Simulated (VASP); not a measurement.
# CdSe in VASP: a series of runs, part 2 of 2

VASP 6.6.1. Earlier steps stand in the parts before.

## (3) Single point, PBEsol

Contents of INCAR:

```
SYSTEM = CdSe
PREC     = Accurate       ! precision mode
ENCUT    = 400            ! plane-wave cutoff, eV
EDIFF    = 1E-6           ! SCF threshold, eV
ISMEAR   = 0              ! smearing method
SIGMA    = 0.03           ! smearing width, eV
LREAL    = .FALSE.        ! projectors in reciprocal space
LASPH    = .TRUE.         ! aspherical terms in the spheres
NELM     = 120            ! most SCF steps
ALGO     = Normal         ! electronic algorithm
ISIF     = 2              ! what is computed and relaxed
LWAVE    = .FALSE.        ! write WAVECAR
LCHARG   = .FALSE.        ! write CHGCAR
GGA      = PS             ! functional
NBANDS   = 96             ! bands
GGA_COMPAT= .FALSE.
```

Contents of KPOINTS:

```
Automatic mesh
0
G
  6 6 1
  0 0 0
```

Contents of POSCAR:

```
CdSe
1.0
    4.3005706454      0.0000000000      0.0000000000
   -2.1502853227      3.7244034418      0.0000000000
    0.0000000000      0.0000000000     31.6026120149
Cd Se
9 9
Direct
    0.0000000000      0.0000000000      0.0000000000
    0.3333330000      0.6666670000      0.1111111181
    0.6666670000      0.3333330000      0.2222222047
    0.0000000000      0.0000000000      0.3333333228
    0.3333330000      0.6666670000      0.4444444409
    0.6666670000      0.3333330000      0.5555555275
    0.0000000000      0.0000000000      0.6666666456
    0.3333330000      0.6666670000      0.7777777322
    0.6666670000      0.3333330000      0.8888888503
    0.0000000000      0.0000000000      0.0833333149
    0.3333330000      0.6666670000      0.1944444331
    0.6666670000      0.3333330000      0.3055555512
    0.0000000000      0.0000000000      0.4166666377
    0.3333330000      0.6666670000      0.5277777559
    0.6666670000      0.3333330000      0.6388888740
    0.0000000000      0.0000000000      0.7499999606
    0.3333330000      0.6666670000      0.8611110787
    0.6666670000      0.3333330000      0.9722221968
```

Potentials or basis: VASP PAW PBE potentials, release 64 (Cd, Se).

Command:

```
$ cat potpaw_PBE.64/Cd/POTCAR potpaw_PBE.64/Se/POTCAR > POTCAR
$ mpirun -np 1 vasp_std > vasp.out
```

OUTCAR:

```text
SYSTEM = CdSe
   PREC = Accurate
   ENCUT = 400
   EDIFF = 1E-6
   ISMEAR = 0
   LREAL = .FALSE.
   LASPH = .TRUE.
   NELM = 120
   ISIF = 2
   GGA = PS

 ion  position               nearest neighbor table
   1  0.000  0.000  0.000-  18 2.63  10 2.63  18 2.63  18 2.63
   2  0.333  0.667  0.111-  10 2.63  11 2.63  10 2.63  10 2.63
   3  0.667  0.333  0.222-  11 2.63  11 2.63  12 2.63  11 2.63
   4  0.000  0.000  0.333-  12 2.63  13 2.63  12 2.63  12 2.63
   5  0.333  0.667  0.444-  13 2.63  14 2.63  13 2.63  13 2.63
   6  0.667  0.333  0.556-  14 2.63  14 2.63  15 2.63  14 2.63
[... 10 lines left out ...]
  17  0.333  0.667  0.861-   9 2.63   9 2.63   8 2.63   9 2.63
  18  0.667  0.333  0.972-   1 2.63   9 2.63   1 2.63   1 2.63

  LATTYP: Found a hexagonal cell.
 ALAT       =     4.3005706454
 C/A-ratio  =     7.3484694522

  Lattice vectors:

 A1 = (   4.3005706454,   0.0000000000,   0.0000000000)
 A2 = (  -2.1502853227,   3.7244034418,   0.0000000000)
 A3 = (   0.0000000000,   0.0000000000,  31.6026120149)

Analysis of symmetry for initial positions (statically):
=====================================================================
 Subroutine PRICEL returns following result:

  LATTYP: Found a face centered cubic cell.
 ALAT       =     6.0819236856

  Lattice vectors:

 A1 = (   2.1502831724,  -1.2414665725,   3.5114015559)
 A2 = (  -0.0000021503,   2.4829368693,   3.5114015559)
 A3 = (  -2.1502810221,  -1.2414702969,   3.5114005604)

   9 primitive cells build up your supercell.

 Routine SETGRP: Setting up the symmetry group for a
 hexagonal supercell.

 Subroutine GETGRP returns: Found  6 space group operations
 (whereof  6 operations were pure point group operations)
 out of a pool of 24 trial point group operations.

The static configuration has the point symmetry C_3v.

Analysis of symmetry for dynamics (positions and initial velocities):
=====================================================================
 Subroutine PRICEL returns following result:

  LATTYP: Found a face centered cubic cell.
 ALAT       =     6.0819236856

  Lattice vectors:

 A1 = (   2.1502831724,  -1.2414665725,   3.5114015559)
 A2 = (  -0.0000021503,   2.4829368693,   3.5114015559)
 A3 = (  -2.1502810221,  -1.2414702969,   3.5114005604)

   9 primitive cells build up your supercell.

 Routine SETGRP: Setting up the symmetry group for a
 hexagonal supercell.

 Subroutine GETGRP returns: Found  6 space group operations
 (whereof  6 operations were pure point group operations)
 out of a pool of 24 trial point group operations.

The dynamic configuration has the point symmetry C_3v.

 Subroutine INISYM returns: Found  6 space group operations
 (whereof  6 operations are pure point group operations),
 and found     9 'primitive' translations

----------------------------------------------------------------------------------------

                                     Primitive cell

  volume of cell :      56.2423

  direct lattice vectors                    reciprocal lattice vectors
[... 40 lines left out ...]
 Found      7 irreducible k-points:

 Following reciprocal coordinates:
            Coordinates               Weight
  0.000000  0.000000  0.000000      1.000000
  0.166667 -0.000000  0.000000      6.000000
  0.333333  0.000000  0.000000      6.000000
  0.500000  0.000000  0.000000      3.000000
  0.166667  0.166667  0.000000      6.000000
  0.333333  0.166667  0.000000     12.000000
  0.333333  0.333333  0.000000      2.000000
   k-points           NKPTS =      7   k-points in BZ     NKDIM =      7   number of bands    NBANDS=     96
   number of dos      NEDOS =    301   number of ions     NIONS =     18
   total plane-waves  NPLWV = 164640
   dimension x,y,z NGX =    28 NGY =   28 NGZ =  210
   dimension x,y,z NGXF=    56 NGYF=   56 NGZF=  420
   ions per type =               9   9
   NGX,Y,Z   is equivalent  to a cutoff of  10.82, 10.82, 11.05 a.u.
   NGXF,Y,Z  is equivalent  to a cutoff of  21.65, 21.65, 22.09 a.u.
 SYSTEM =  CdSe
   PREC   = accura    normal or accurate (medium, high low for compatibility)
   ISTART =      0    job   : 0-new  1-cont  2-samecut
   ICHARG =      2    charge: 1-file 2-atom 10-const
   ISPIN  =      1    spin polarized calculation?
   LNONCOLLINEAR =      F non collinear calculations
   LSORBIT =      F    spin-orbit coupling
   LASPH  =      T    aspherical Exc in radial PAW
   ENCUT  =  400.0 eV  29.40 Ry    5.42 a.u.   7.01  7.01 51.54*2*pi/ulx,y,z
   NELM   =    120;   NELMIN=  2; NELMDL= -5     # of ELM steps
   EDIFF  = 0.1E-05   stopping-criterion for ELM
   LREAL  =      F    real-space projection
   EDIFFG = 0.1E-04   stopping-criterion for IOM
   NSW    =      0    number of steps for IOM
   IBRION =     -1    ionic relax: 0-MD 1-quasi-New 2-CG
   NFREE  =      0    steps in history (QN), initial steepest desc. (CG)
   ISIF   =      2    stress and relaxation
   ISYM   =      2    0-nonsym 1-usesym 2-fastsym
   POTIM  = 0.5000    time-step for ionic-motion
   TEBEG  =    0.0;   TEEND  =   0.0 temperature during run
   PSTRESS=    0.0 pullay stress
   NELECT =     162.0000    total number of electrons
   NUPDOWN=      -1.0000    fix difference up-down
   EMIN   =  10.00;   EMAX   =-10.00  energy-range for DOS
   EFERMI =   0.00;   METHOD = LEGACY
   ISMEAR =     0;   SIGMA  =   0.03  broadening in eV -4-tet -1-fermi 0-gaus
   EFERMI_NEDOS =   21; number of points for ismear=-14 and -15
   IALGO  =     38    algorithm
   IMIX   =      4    mixing-type and parameters
     AMIX     =   0.40;   BMIX     =  1.00
     AMIX_MAG =   1.60;   BMIX_MAG =  1.00
  volume/ion in A,a.u.               =      28.12       189.77
  Fermi-wavevector in a.u.,A,eV,Ry     =   1.119811  2.116135 17.061376  1.253976
  Thomas-Fermi vector in A             =   2.256452
   LORBIT       =      0    0 simple, 1 ext, 2 COOP (PROOUT), +10 PAW based schemes
   GGA     = PS    functional components
   LHFCALC =     F    Hartree Fock is set to
   AEXX    =    0.0000 exact exchange contribution
   IVDW    =     0    specifies the selected vdW correction
   LEPSILON=     F    determine dielectric tensor
   LRPA    =     F    only Hartree local field effects (RPA)
 non-spin polarized calculation
 Gauss-broadening in eV      SIGMA  =   0.03
  energy-cutoff  :      400.00
  volume of cell :      506.18
 maximum number of plane-waves:      9236
 NGX is ok and might be reduce to    28
   NGX = 13   NGY = 13   NGZ =103

 number of electron     162.0000003 magnetization

 Free energy of the ion-electron system (eV)
  ---------------------------------------------------
  ext. energy  EPLUGINS =         0.00000000
  ---------------------------------------------------
  free energy    TOTEN  =       -55.56126592 eV

  energy without entropy =      -55.56126592  energy(sigma->0) =      -55.56126592

 E-fermi :   0.9612     XC(G=0):  -9.0997

 val. band max:        0.8167297773   @ k =   0.0000   0.0000   0.0000
 cond. band min:       1.2969721800   @ k =   0.0000   0.0000   0.0000
 fundamental gap:      0.4802424027
 Fermi energy:         0.9612050119

 k-point     1 :       0.0000    0.0000    0.0000
  band No.  band energies     occupation
      1     -11.8095      2.00000
      2     -11.7659      2.00000
      3     -11.7658      2.00000
      4     -11.6540      2.00000
      5     -11.6540      2.00000
      6     -11.5251      2.00000
[... 661 lines left out ...]
     92       6.1577      0.00000
     93       6.1578      0.00000
 [bands above 93 left out]

------------------------ aborting loop because EDIFF is reached ----------------------------------------

  FORCE on cell =-STRESS in cart. coord.  units (eV):
  Direction    XX          YY          ZZ          XY          YZ          ZX
  --------------------------------------------------------------------------------------
  -------------------------------------------------------------------------------------
  Total       -0.0751592     -0.0751592     -0.1934821      0.0000000      0.0000000      0.0000000
  in kB       -0.2378960     -0.2378960     -0.6124147      0.0000000      0.0000000      0.0000000
  external PRESSURE =      -0.3627356 kB  Pullay stress =       0.0000000 kB

 VOLUME and BASIS-vectors are now :
 -----------------------------------------------------------------------------
  energy-cutoff  :      400.00
  volume of cell :      506.18
      direct lattice vectors                 reciprocal lattice vectors
     4.300570645  0.000000000  0.000000000     0.232527281  0.134249688  0.000000000
    -2.150285323  3.724403442  0.000000000     0.000000000  0.268499376  0.000000000
     0.000000000  0.000000000 31.602612015     0.000000000  0.000000000  0.031642954

 POSITION                                       TOTAL-FORCE (eV/Angst)
 -----------------------------------------------------------------------------------
      0.00000      0.00000      0.00000         0.000000      0.000000      0.001236
     -0.00000      2.48294      3.51140         0.000000      0.000000      0.001236
      2.15029      1.24147      7.02280        -0.000000     -0.000000      0.001236
      0.00000      0.00000     10.53420        -0.000000      0.000000      0.001236
     -0.00000      2.48294     14.04561         0.000000      0.000000      0.001236
      2.15029      1.24147     17.55701        -0.000000     -0.000000      0.001236
[... 10 lines left out ...]
     -0.00000      2.48294     27.21336        -0.000000      0.000000     -0.001236
      2.15029      1.24147     30.72476         0.000000      0.000000     -0.001236
 -----------------------------------------------------------------------------------
    total drift:                                0.000002     -0.000002      0.000073

  FREE ENERGIE OF THE ION-ELECTRON SYSTEM (eV)
  ---------------------------------------------------
  free  energy   TOTEN  =       -55.5612659231 eV

  energy  without entropy=      -55.5612659231  energy(sigma->0) =      -55.56126592
```

Wall time 22 min (1 thread of Intel Xeon 8259CL, shared host); peak memory 0.48 GiB.

What came out:

```
Free energy            : -55.5613 eV
Pressure               : 0.0 GPa
Band gap on the k mesh : 0.48 eV
```

Caveat: the PAW data sets were made with another functional, which shifts forces and pressure a little.
